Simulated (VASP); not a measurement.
# InGaP2 (P-4m2) in VASP: G0W0 quasiparticle levels with LDA

Aim: the G0W0 quasiparticle levels of InGaP2 with LDA.

Program: VASP 6.6.1. These are calculated values, not measurements. Logs are shortened: lines on timing, memory, paths and dates and some standing lists are left out, and cuts for length are marked.

### Step 1. The cell of the first run

It takes space group P-4m2 (No. 115, tetragonal). Conventional cell: a = 4.004 Å, b = 4.004 Å, c = 5.713 Å, α = 90.00°, β = 90.00°, γ = 90.00°. Within 3.2 Å of Ga (site symmetry -4m2) lie 4 P at 2.39 Å. P (site symmetry 2mm) has 2 Ga at 2.39 Å and 2 In at 2.53 Å within 3.2 Å. In (site symmetry -4m2) has 4 P at 2.53 Å within 3.3 Å.

### Step 2. G0W0 quasiparticle levels, LDA

Input file POSCAR:

```
InGaP2
1.0
    4.0043302166      0.0000000000      0.0000000000
    0.0000000000      4.0043302166      0.0000000000
    0.0000000000      0.0000000000      5.7125965215
Ga P In
1 2 1
Direct
    0.0000000000      0.0000000000      0.0000000000
    0.0000000000      0.5000000000      0.2286480191
    0.5000000000      0.0000000000      0.7713519809
    0.5000000000      0.5000000000      0.5000000000
```

Input file INCAR.step1:

```
SYSTEM = InGaP2
PREC = Accurate
ENCUT = 500
EDIFF = 1E-8
ISMEAR = 0
SIGMA = 0.01
LREAL = .FALSE.
LASPH = .TRUE.
NELM = 60
ALGO = Normal
LWAVE = .TRUE.
LCHARG = .FALSE.
```

Input file INCAR.step2:

```
SYSTEM = InGaP2
PREC = Accurate
ENCUT = 500
EDIFF = 1E-8
ISMEAR = 0
SIGMA = 0.01
LREAL = .FALSE.
LASPH = .TRUE.
NELM = 1
ALGO = Exact
LWAVE = .TRUE.
LCHARG = .FALSE.
NBANDS = 362
LOPTICS = .TRUE.
ISTART = 1
```

Input file INCAR.step3:

```
SYSTEM = InGaP2
PREC = Accurate
ENCUT = 500
EDIFF = 1E-8
ISMEAR = 0
SIGMA = 0.01
LREAL = .FALSE.
LASPH = .TRUE.
ALGO = EVGW0
LWAVE = .FALSE.
LCHARG = .FALSE.
NELMGW = 1
NBANDS = 362
ENCUTGW = 140.0
NOMEGA = 96
PRECFOCK = Fast
ISTART = 1
NBANDSGW = 26
OMEGAMAX = 20
```

Input file KPOINTS:

```
regular mesh
0
G
  4 4 2
  0 0 0
```

Potentials or basis: VASP PAW LDA potentials, release 64 (Ga_d_GW, P_GW, In_d_GW).

On the command line:

```bash
cat potpaw_LDA.64/Ga_d_GW/POTCAR potpaw_LDA.64/P_GW/POTCAR potpaw_LDA.64/In_d_GW/POTCAR > POTCAR
cp INCAR.step1 INCAR
mpirun -np 1 vasp_std > vasp.out
cp INCAR.step2 INCAR
mpirun -np 1 vasp_std > vasp.out
cp INCAR.step3 INCAR
mpirun -np 1 vasp_std > vasp.out
```

OUTCAR:

```text
SYSTEM = InGaP2
   PREC = Accurate
   ENCUT = 500
   EDIFF = 1E-8
   ISMEAR = 0
   LREAL = .FALSE.
   LASPH = .TRUE.
   NELMGW = 1
   ENCUTGW = 140.0
   PRECFOCK = Fast
   ISTART = 1

 ion  position               nearest neighbor table
   1  0.000  0.000  0.000-   2 2.39   3 2.39   2 2.39   3 2.39
   2  0.000  0.500  0.229-   1 2.39   1 2.39   4 2.53   4 2.53
   3  0.500  0.000  0.771-   1 2.39   1 2.39   4 2.53   4 2.53
   4  0.500  0.500  0.500-   2 2.53   3 2.53   3 2.53   2 2.53

  LATTYP: Found a simple tetragonal cell.
 ALAT       =     4.0043302166
 C/A-ratio  =     1.4266047535

  Lattice vectors:

 A1 = (   4.0043302166,   0.0000000000,   0.0000000000)
 A2 = (   0.0000000000,   4.0043302166,   0.0000000000)
 A3 = (   0.0000000000,   0.0000000000,   5.7125965215)

Analysis of symmetry for initial positions (statically):
=====================================================================
 Subroutine PRICEL returns:
 Original cell was already a primitive cell.

 Routine SETGRP: Setting up the symmetry group for a
 simple tetragonal supercell.

 Subroutine GETGRP returns: Found  8 space group operations
 (whereof  8 operations were pure point group operations)
 out of a pool of 16 trial point group operations.

The static configuration has the point symmetry D_2d.

Analysis of symmetry for dynamics (positions and initial velocities):
=====================================================================
 Subroutine PRICEL returns:
 Original cell was already a primitive cell.

 Routine SETGRP: Setting up the symmetry group for a
 simple tetragonal supercell.

 Subroutine GETGRP returns: Found  8 space group operations
 (whereof  8 operations were pure point group operations)
 out of a pool of 16 trial point group operations.

The dynamic configuration has the point symmetry D_2d.

 Subroutine INISYM returns: Found  8 space group operations
 (whereof  8 operations are pure point group operations),
 and found     1 'primitive' translations

----------------------------------------------------------------------------------------

                                     Primitive cell

  volume of cell :      91.5995

  direct lattice vectors                    reciprocal lattice vectors
     4.004330217  0.000000000  0.000000000     0.249729654  0.000000000  0.000000000
     0.000000000  4.004330217  0.000000000     0.000000000  0.249729654  0.000000000
     0.000000000  0.000000000  5.712596522     0.000000000  0.000000000  0.175051747

  length of vectors
     4.004330217  4.004330217  5.712596522     0.249729654  0.249729654  0.175051747

  position of ions in fractional coordinates (direct lattice)
     0.000000000  0.000000000  0.000000000
     0.000000000  0.500000000  0.228648019
     0.500000000  0.000000000  0.771351981
     0.500000000  0.500000000  0.500000000

  ion indices of the primitive-cell ions
   primitive index   ion index
                 1           1
                 2           2
                 3           3
                 4           4

----------------------------------------------------------------------------------------

 KPOINTS: regular mesh

Automatic generation of k-mesh.
 Grid dimensions read from file:
 generate k-points for:    4    4    2

 Generating k-lattice:

  Cartesian coordinates                     Fractional coordinates (reciprocal lattice)
     0.062432414  0.000000000  0.000000000     0.250000000  0.000000000  0.000000000
     0.000000000  0.062432414  0.000000000     0.000000000  0.250000000  0.000000000
     0.000000000  0.000000000  0.087525873     0.000000000  0.000000000  0.500000000

  Length of vectors
     0.062432414  0.062432414  0.087525873

  Shift w.r.t. Gamma in fractional coordinates (k-lattice)
     0.000000000  0.000000000  0.000000000

 Subroutine IBZKPT returns following result:
 ===========================================

 Found     12 irreducible k-points:

 Following reciprocal coordinates:
            Coordinates               Weight
  0.000000  0.000000  0.000000      1.000000
  0.250000  0.000000  0.000000      4.000000
  0.500000  0.000000  0.000000      2.000000
  0.250000  0.250000  0.000000      4.000000
  0.500000  0.250000  0.000000      4.000000
  0.500000  0.500000  0.000000      1.000000
  0.000000  0.000000  0.500000      1.000000
  0.250000  0.000000  0.500000      4.000000
  0.500000  0.000000  0.500000      2.000000
  0.250000  0.250000  0.500000      4.000000
  0.500000  0.250000  0.500000      4.000000
  0.500000  0.500000  0.500000      1.000000
   k-points           NKPTS =     12   k-points in BZ     NKDIM =     32   number of bands    NBANDS=    362
   number of dos      NEDOS =    301   number of ions     NIONS =      4
   total plane-waves  NPLWV =  37800
   dimension x,y,z NGX =    30 NGY =   30 NGZ =   42
   dimension x,y,z NGXF=    60 NGYF=   60 NGZF=   84
   ions per type =               1   2   1
   NGX,Y,Z   is equivalent  to a cutoff of  12.45, 12.45, 12.22 a.u.
   NGXF,Y,Z  is equivalent  to a cutoff of  24.91, 24.91, 24.45 a.u.
 SYSTEM =  InGaP2
   PREC   = accura    normal or accurate (medium, high low for compatibility)
   ISTART =      1    job   : 0-new  1-cont  2-samecut
   ICHARG =      0    charge: 1-file 2-atom 10-const
   ISPIN  =      1    spin polarized calculation?
   LNONCOLLINEAR =      F non collinear calculations
   LSORBIT =      F    spin-orbit coupling
   LASPH  =      T    aspherical Exc in radial PAW
   ENCUT  =  500.0 eV  36.75 Ry    6.06 a.u.   7.30  7.30 10.42*2*pi/ulx,y,z
   NELM   =     60;   NELMIN=  2; NELMDL=  0     # of ELM steps
   EDIFF  = 0.1E-07   stopping-criterion for ELM
   LREAL  =      F    real-space projection
   EDIFFG = 0.1E-06   stopping-criterion for IOM
   NSW    =      0    number of steps for IOM
   IBRION =     -1    ionic relax: 0-MD 1-quasi-New 2-CG
   NFREE  =      0    steps in history (QN), initial steepest desc. (CG)
   ISIF   =      0    stress and relaxation
   ISYM   =      3    0-nonsym 1-usesym 2-fastsym
   POTIM  = 0.5000    time-step for ionic-motion
   TEBEG  =    0.0;   TEEND  =   0.0 temperature during run
   PSTRESS=    0.0 pullay stress
   NELECT =      36.0000    total number of electrons
   NUPDOWN=      -1.0000    fix difference up-down
   EMIN   =  10.00;   EMAX   =-10.00  energy-range for DOS
   EFERMI =   0.00;   METHOD = LEGACY
   ISMEAR =     0;   SIGMA  =   0.01  broadening in eV -4-tet -1-fermi 0-gaus
   EFERMI_NEDOS =   21; number of points for ismear=-14 and -15
   IALGO  =     38    algorithm
   IMIX   =      4    mixing-type and parameters
     AMIX     =   0.40;   BMIX     =  1.00
     AMIX_MAG =   1.60;   BMIX_MAG =  1.00
  volume/ion in A,a.u.               =      22.90       154.54
  Fermi-wavevector in a.u.,A,eV,Ry     =   1.199162  2.266088 19.565038  1.437990
  Thomas-Fermi vector in A             =   2.335032
   LORBIT       =      0    0 simple, 1 ext, 2 COOP (PROOUT), +10 PAW based schemes
   GGA     = CA    functional components
   LHFCALC =     T    Hartree Fock is set to
   PRECFOCK=fast      Normal, Fast or Accurate (Low or Medium for compatibility)
   ENCUT4O =  -1.0   cutoff for four orbital integrals eV
   NKREDX  =     1    reduce k-point grid by
   NKREDY  =     1    reduce k-point grid by
   NKREDZ  =     1    reduce k-point grid by
   AEXX    =    1.0000 exact exchange contribution
   HFSCREEN=    0.0000 screening length (either q_TF or 0.3 A-1)
   HFSCREENC=   0.0000 screening length for correlation (either q_TF or 0.3 A-1)
   ENCUTFOCK=  -1.0 apply spherical cutoff to Coloumb kernel
   IVDW    =     0    specifies the selected vdW correction
   LEPSILON=     F    determine dielectric tensor
   LRPA    =     F    only Hartree local field effects (RPA)
   LRPAFORCE           =     F    calculate RPA forces
   ENCUTGW             = 140.0    cutoff for response function in eV
   ENCUTGWSOFT         = 112.0    soft cutoff for Coulomb kernel in GW response function in eV
   ENCUTLF             =  -1.0    cutoff for local field effects
   NELMGW              =     1    number of iterations in solving QP/BSE equation
   NELMHF              =     1    number of iterations in the inner HF iteration
   NKREDLFX            =     1    NKREDLFY  =   1   NKREDLFZ  =   1
 non-spin polarized calculation
 Gauss-broadening in eV      SIGMA  =   0.01
  energy-cutoff  :      500.00
  volume of cell :       91.60
 maximum number of plane-waves:      2357
 NGX is ok and might be reduce to    30
  NGX = 16; NGY = 16; NGZ = 24
   NGX = 15   NGY = 15   NGZ = 21
 maximum number of plane-waves:       364

 QP shifts <psi_nk| G(iteration)W_0 |psi_nk>: iteration 1
 for sc-GW calculations column KS-energies equals QP-energies in previous step
 and V_xc(KS)=  KS-energies - (<T + V_ion + V_H > + <T+V_H+V_ion>^1  + <V_x>^1)

 k-point   1 :       0.0000    0.0000    0.0000
  band No.  KS-energies  QP-energies   sigma(KS)   V_xc(KS)     V^pw_x(r,r')   Z            occupation Imag(sigma)

      1     -10.9437     -13.0013     -24.6993     -21.5648     -34.5449       0.6565       2.0000       0.2146
      2     -10.8751     -13.0246     -25.1286     -21.8777     -35.0422       0.6612       2.0000       0.1898
      3     -10.8751     -13.0246     -25.1286     -21.8777     -35.0422       0.6612       2.0000       0.1898
      4     -10.8379     -12.9821     -25.1607     -21.9057     -35.0386       0.6587       2.0000       0.1625
      5     -10.7898     -12.9631     -25.2406     -21.9701     -35.1521       0.6645       2.0000       0.1584
      6     -10.4305     -12.3276     -19.3347     -16.5756     -25.3131       0.6876       2.0000       0.2062
[... 18 lines left out ...]
     25      12.0614      12.3115      -8.5494      -8.8858      -3.0234       0.7433       0.0000      -0.2737
     26      13.0003      13.2614     -10.1850     -10.5444      -4.5017       0.7266       0.0000      -0.2968

 k-point   2 :       0.2500    0.0000    0.0000
  band No.  KS-energies  QP-energies   sigma(KS)   V_xc(KS)     V^pw_x(r,r')   Z            occupation Imag(sigma)

      1     -10.9318     -13.0014     -24.7507     -21.6029     -34.6078       0.6575       2.0000       0.2136
      2     -10.8909     -13.0170     -25.0056     -21.7869     -34.8983       0.6605       2.0000       0.1959
      3     -10.8731     -13.0271     -25.1460     -21.8935     -35.0681       0.6623       2.0000       0.1906
      4     -10.8303     -12.9807     -25.1879     -21.9293     -35.0722       0.6599       2.0000       0.1606
      5     -10.7943     -12.9671     -25.2271     -21.9586     -35.1365       0.6648       2.0000       0.1594
      6     -10.4042     -12.2993     -19.3392     -16.5852     -25.3207       0.6881       2.0000       0.2101
[... 288 lines left out ...]
     25      10.8916      11.1360     -10.3207     -10.6598      -4.9599       0.7208       0.0000      -0.2122
     26      11.6832      11.9072     -10.2279     -10.5350      -4.8813       0.7293       0.0000      -0.2258

 k-point  12 :       0.5000    0.5000    0.5000
  band No.  KS-energies  QP-energies   sigma(KS)   V_xc(KS)     V^pw_x(r,r')   Z            occupation Imag(sigma)

      1     -10.9262     -13.0128     -24.7731     -21.6035     -34.6146       0.6583       2.0000       0.2108
      2     -10.9262     -13.0128     -24.7731     -21.6035     -34.6146       0.6583       2.0000       0.2108
      3     -10.8398     -12.9818     -25.1741     -21.9482     -35.1116       0.6640       2.0000       0.1891
      4     -10.8159     -12.9827     -25.2257     -21.9669     -35.1222       0.6649       2.0000       0.1574
      5     -10.8118     -12.9568     -25.1660     -21.9097     -35.0678       0.6587       2.0000       0.1623
      6     -10.3866     -12.2817     -19.3890     -16.6339     -25.4071       0.6878       2.0000       0.2134
[... 18 lines left out ...]
     25       9.7755       9.9426      -9.1164      -9.3414      -4.3607       0.7426       0.0000      -0.1353
     26       9.8728      10.0895      -9.7085     -10.0019      -4.8447       0.7388       0.0000      -0.1385
```

Run time: 20 min. Hardware: 1 thread of Intel Xeon 6975P-C (Granite Rapids), shared host; peak memory 1.7 GiB.

What came out:

* Quasiparticle gap: 1.48 eV
* Least direct quasiparticle gap: 1.48 eV
* Band gap of the starting levels on the mesh: 0.72 eV
* Least direct gap of the starting levels on the mesh: 0.72 eV

Caveat: the k points lie up to 0.55 Å⁻¹ apart; bands, screening cutoff and mesh are small and nothing is extrapolated, so the quasiparticle values aren't converged; spin-orbit coupling is left out, which moves the levels of the heavy elements.
